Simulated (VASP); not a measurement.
# SiO2 in VASP: single point with PBEsol

Aim: the single point of SiO2 with PBEsol.

All numbers are computed with VASP 6.6.1; they aren't measurements. Logs are shortened: lines on timing, memory, paths and dates and some standing lists are left out, and cuts for length are marked.

**1. The cell of the first run**

The typed cell holds 9 atoms: a = 4.948 Å, b = 4.948 Å, c = 5.440 Å, α = 90.00°, β = 90.00°, γ = 60.00°.

**2. Single point, PBEsol**

File INCAR:

```
ALGO = Normal
EDIFF = 1E-6
ENCUT = 520
GGA = PS
ISIF = 2
ISMEAR = 0
LASPH = T
LCHARG = F
LREAL = F
LWAVE = F
NBANDS = 34
NELM = 80
PREC = Accurate
SIGMA = 0.02
```

File KPOINTS:

```
k-points
0
Gamma
  6 6 4
```

File POSCAR:

```
SiO2
1.0
    4.2847484088     -2.4737402360      0.0000462016
    4.2847484088      2.4737402360      0.0000462016
    0.0000586774      0.0000000000      5.4404978828
Si O
3 6
Direct
    0.4701833849      0.0001134209      0.1666673839
    0.5296136355      0.4703863645      0.5000000000
   -0.0001134209      0.5298166151      0.8333326161
    0.2669305030      0.5875811926      0.7145415197
    0.8544249610      0.4125986337      0.6187956981
    0.5874013663      0.1455750390      0.3812043019
    0.1453525042      0.2671617414      0.0478989304
    0.4124188074      0.7330694970      0.2854584803
    0.7328382586      0.8546474958      0.9521010696
```

Potentials or basis: VASP PAW PBE potentials, release 64 (Si, O).

Started as:

```sh
$ cat potpaw_PBE.64/Si/POTCAR potpaw_PBE.64/O/POTCAR > POTCAR
$ mpirun -np 1 vasp_std > vasp.out
```

OUTCAR:

```text
EDIFF = 1E-6
   ENCUT = 520
   GGA = PS
   ISIF = 2
   ISMEAR = 0
   LASPH = T
   LREAL = F
   NELM = 80
   PREC = Accurate

 ion  position               nearest neighbor table
   1  0.470  0.000  0.167-   8 1.62   7 1.62   6 1.62   9 1.62   3 3.08   3 3.08   2 3.08   2 3.08

   2  0.530  0.470  0.500-   5 1.62   6 1.62   4 1.62   8 1.62   1 3.08   3 3.08   1 3.08   3 3.08

   3  1.000  0.530  0.833-   4 1.62   9 1.62   5 1.62   7 1.62   1 3.08   1 3.08   2 3.08   2 3.08

   4  0.267  0.588  0.715-   3 1.62   2 1.62
   5  0.854  0.413  0.619-   2 1.62   3 1.62
   6  0.587  0.146  0.381-   2 1.62   1 1.62
   7  0.145  0.267  0.048-   1 1.62   3 1.62
   8  0.412  0.733  0.285-   1 1.62   2 1.62
   9  0.733  0.855  0.952-   3 1.62   1 1.62

  LATTYP: Found a simple monoclinic cell.
 ALAT       =     4.9474804720
 B/A-ratio  =     1.0996501985
 C/A-ratio  =     2.6457582339
 COS(beta)  =    -0.9449087101

  Lattice vectors:

 A1 = (   0.0000000000,  -4.9474804720,   0.0000000000)
 A2 = (  -0.0000586774,   0.0000000000,  -5.4404978828)
 A3 = (   4.2847484088,  12.3687011800,   0.0000462016)

Analysis of symmetry for initial positions (statically):
=====================================================================
 Subroutine PRICEL returns:
 Original cell was already a primitive cell.

 Routine SETGRP: Setting up the symmetry group for a
 simple monoclinic supercell.

 Subroutine GETGRP returns: Found  1 space group operations
 (whereof  1 operations were pure point group operations)
 out of a pool of  4 trial point group operations.

The static configuration has the point symmetry C_1 .

Analysis of symmetry for dynamics (positions and initial velocities):
=====================================================================
 Subroutine PRICEL returns:
 Original cell was already a primitive cell.

 Routine SETGRP: Setting up the symmetry group for a
 simple monoclinic supercell.

 Subroutine GETGRP returns: Found  1 space group operations
 (whereof  1 operations were pure point group operations)
 out of a pool of  4 trial point group operations.

The dynamic configuration has the point symmetry C_1 .

 Subroutine INISYM returns: Found  1 space group operations
 (whereof  1 operations are pure point group operations),
 and found     1 'primitive' translations

----------------------------------------------------------------------------------------

[... 107 lines left out ...]
   LREAL  =      F    real-space projection
   EDIFFG = 0.1E-04   stopping-criterion for IOM
   NSW    =      0    number of steps for IOM
   IBRION =     -1    ionic relax: 0-MD 1-quasi-New 2-CG
   NFREE  =      0    steps in history (QN), initial steepest desc. (CG)
   ISIF   =      2    stress and relaxation
   ISYM   =      2    0-nonsym 1-usesym 2-fastsym
   POTIM  = 0.5000    time-step for ionic-motion
   TEBEG  =    0.0;   TEEND  =   0.0 temperature during run
   PSTRESS=    0.0 pullay stress
   NELECT =      48.0000    total number of electrons
   NUPDOWN=      -1.0000    fix difference up-down
   EMIN   =  10.00;   EMAX   =-10.00  energy-range for DOS
   EFERMI =   0.00;   METHOD = LEGACY
   ISMEAR =     0;   SIGMA  =   0.02  broadening in eV -4-tet -1-fermi 0-gaus
   EFERMI_NEDOS =   21; number of points for ismear=-14 and -15
   IALGO  =     38    algorithm
   IMIX   =      4    mixing-type and parameters
     AMIX     =   0.40;   BMIX     =  1.00
     AMIX_MAG =   1.60;   BMIX_MAG =  1.00
  volume/ion in A,a.u.               =      12.81        86.48
  Fermi-wavevector in a.u.,A,eV,Ry     =   1.222285  2.309784 20.326847  1.493981
  Thomas-Fermi vector in A             =   2.357437
   LORBIT       =      0    0 simple, 1 ext, 2 COOP (PROOUT), +10 PAW based schemes
   GGA     = PS    functional components
   LHFCALC =     F    Hartree Fock is set to
   AEXX    =    0.0000 exact exchange contribution
   IVDW    =     0    specifies the selected vdW correction
   LEPSILON=     F    determine dielectric tensor
   LRPA    =     F    only Hartree local field effects (RPA)
 non-spin polarized calculation
 Gauss-broadening in eV      SIGMA  =   0.02
  energy-cutoff  :      520.00
  volume of cell :      115.33
 maximum number of plane-waves:      3128
 NGX is ok and might be reduce to    40
   NGX = 19   NGY = 19   NGZ = 21

 number of electron      47.9999999 magnetization

 Free energy of the ion-electron system (eV)
  ---------------------------------------------------
  ext. energy  EPLUGINS =         0.00000000
  ---------------------------------------------------
  free energy    TOTEN  =       -74.00820956 eV

  energy without entropy =      -74.00820956  energy(sigma->0) =      -74.00820956

 E-fermi :   0.9818     XC(G=0):  -9.3428

 val. band max:        0.8672004527   @ k =  -0.3333   0.3333   0.0000
 cond. band min:       6.5905081602   @ k =   0.0000   0.0000   0.0000
 fundamental gap:      5.7233077075
 Fermi energy:         0.9818023670

 k-point     1 :       0.0000    0.0000    0.0000
  band No.  band energies     occupation
      1     -18.4072      2.00000
      2     -16.8952      2.00000
      3     -16.8952      2.00000
      4     -16.2531      2.00000
      5     -16.2313      2.00000
      6     -16.2313      2.00000
[... 877 lines left out ...]
     33      12.6908      0.00000
     34      12.8011      0.00000

 [... further k-points ...]
[... 5 lines left out ...]
  --------------------------------------------------------------------------------------
  -------------------------------------------------------------------------------------
  Total        0.4379776      0.4382947      0.4607175     -0.0000255      0.0000846     -0.0000587
  in kB        6.0843536      6.0887583      6.4002539     -0.0003538      0.0011754     -0.0008151
  external PRESSURE =       6.1911219 kB  Pullay stress =       0.0000000 kB

 VOLUME and BASIS-vectors are now :
 -----------------------------------------------------------------------------
  energy-cutoff  :      520.00
  volume of cell :      115.33
      direct lattice vectors                 reciprocal lattice vectors
     4.284748409 -2.473740236  0.000046202     0.116692966 -0.202123082 -0.000001259
     4.284748409  2.473740236  0.000046202     0.116692966  0.202123082 -0.000001259
     0.000058677  0.000000000  5.440497883    -0.000001982  0.000000000  0.183806707

 POSITION                                       TOTAL-FORCE (eV/Angst)
 -----------------------------------------------------------------------------------
      2.01511     -1.16283      0.90678        -0.012925      0.007503     -0.000048
      4.28478     -0.14651      2.72030         0.000002     -0.014870     -0.000007
      6.55444     -1.16283      4.53382         0.012906      0.007495      0.000051
      3.66141      0.79321      3.88750         0.018544      0.002799      0.010362
      5.42891     -1.09296      3.36662         0.007429     -0.017659     -0.009835
      3.14064     -1.09296      2.07398        -0.007426     -0.017663      0.009838
      1.76752      0.30132      0.26061        -0.011543      0.014803      0.009768
      4.90815      0.79321      1.55309        -0.018535      0.002785     -0.010351
      6.80203      0.30132      5.17998         0.011549      0.014807     -0.009778
 -----------------------------------------------------------------------------------
    total drift:                                0.000011     -0.000189      0.000000

  FREE ENERGIE OF THE ION-ELECTRON SYSTEM (eV)
  ---------------------------------------------------
  free  energy   TOTEN  =       -74.0082095571 eV

  energy  without entropy=      -74.0082095571  energy(sigma->0) =      -74.00820956
```

OSZICAR:

```text
N       E                     dE             d eps       ncg     rms          rms(c)
DAV:   1     0.267122735693E+03    0.26712E+03   -0.25062E+04  5168   0.130E+03
DAV:   2    -0.647352456522E+02   -0.33186E+03   -0.32063E+03  6674   0.300E+02
DAV:   3    -0.824510088989E+02   -0.17716E+02   -0.17643E+02  6574   0.725E+01
DAV:   4    -0.826410643285E+02   -0.19006E+00   -0.18986E+00  6496   0.843E+00
DAV:   5    -0.826438318552E+02   -0.27675E-02   -0.27662E-02  6582   0.100E+00    0.245E+01
DAV:   6    -0.740872497045E+02    0.85566E+01   -0.30702E+01  6086   0.293E+01    0.121E+01
DAV:   7    -0.740313553746E+02    0.55894E-01   -0.89885E-01  6320   0.458E+00    0.439E+00
DAV:   8    -0.740019898428E+02    0.29366E-01   -0.43661E-02  6436   0.157E+00    0.158E+00
DAV:   9    -0.740064923892E+02   -0.45025E-02   -0.18340E-02  5992   0.966E-01    0.334E-01
DAV:  10    -0.740082090787E+02   -0.17167E-02   -0.31535E-03  6362   0.286E-01    0.947E-02
DAV:  11    -0.740082020838E+02    0.69949E-05   -0.91035E-04  6528   0.173E-01    0.229E-02
DAV:  12    -0.740082060801E+02   -0.39963E-05   -0.31591E-05  6604   0.325E-02    0.174E-02
DAV:  13    -0.740082089486E+02   -0.28685E-05   -0.15510E-05  6216   0.205E-02    0.430E-03
DAV:  14    -0.740082095571E+02   -0.60852E-06   -0.54673E-07  4734   0.406E-03
   1 F= -.74008210E+02 E0= -.74008210E+02  d E =-.861983E-18
```

stdout:

```text
POSCAR found type information on POSCAR SiO
 POSCAR found :  2 types and       9 ions
 scaLAPACK will be used
 -----------------------------------------------------------------------------
|                                                                             |
|                                                                             |
|     You enforced a specific xc type in the INCAR file but a different       |
[... 26 lines left out ...]
 -----------------------------------------------------------------------------

 LDA part: xc-table for (Slater+PW92), standard interpolation
 POSCAR, INCAR and KPOINTS ok, starting setup
 FFT: planning ... GRIDC
 FFT: planning ... GRID_SOFT
 FFT: planning ... GRID
 WAVECAR not read
 entering main loop
```

Wall time 1.9 min (1 thread of Intel Xeon 6975P-C (Granite Rapids), shared host); peak memory 0.37 GiB.

What came out:

```
Free energy            : -74.0082 eV
Pressure               : 0.6 GPa
Largest force          : 0.022 eV/Å
Band gap on the k mesh : 5.72 eV, indirect (least direct gap 6.04 eV)
```

Forces in eV/Å, atoms in the order of the input:
```
Si  -0.013  0.008  0.000
Si   0.000 -0.015  0.000
Si   0.013  0.007  0.000
O    0.019  0.003  0.010
O    0.007 -0.018 -0.010
O   -0.007 -0.018  0.010
O   -0.012  0.015  0.010
O   -0.019  0.003 -0.010
O    0.012  0.015 -0.010
```

Levels at points of the mesh, in eV from the valence-band top:
```csv
k point,band 22,band 23,band 24,band 25,band 26,band 27
"(0.00, 0.00, 0.00)",-0.69,-0.32,-0.32,5.72,9.04,9.04
"(0.50, 0.00, 0.00)",-0.77,-0.27,-0.04,7.95,8.73,9.41
"(0.00, 0.50, 0.00)",-0.77,-0.27,-0.04,7.95,8.73,9.41
"(0.50, 0.50, 0.00)",-0.77,-0.27,-0.04,7.95,8.73,9.40
"(0.00, 0.00, 0.50)",-0.22,-0.22,-0.09,7.67,7.67,8.79
"(0.50, 0.00, 0.50)",-0.84,-0.60,-0.19,8.55,9.08,9.39
"(0.00, 0.50, 0.50)",-0.84,-0.60,-0.19,8.55,9.08,9.39
"(0.50, 0.50, 0.50)",-0.84,-0.60,-0.19,8.55,9.08,9.39
```

Caveat: the PAW data sets were made with another functional, which shifts forces and pressure a little. A k mesh can miss the band edges.
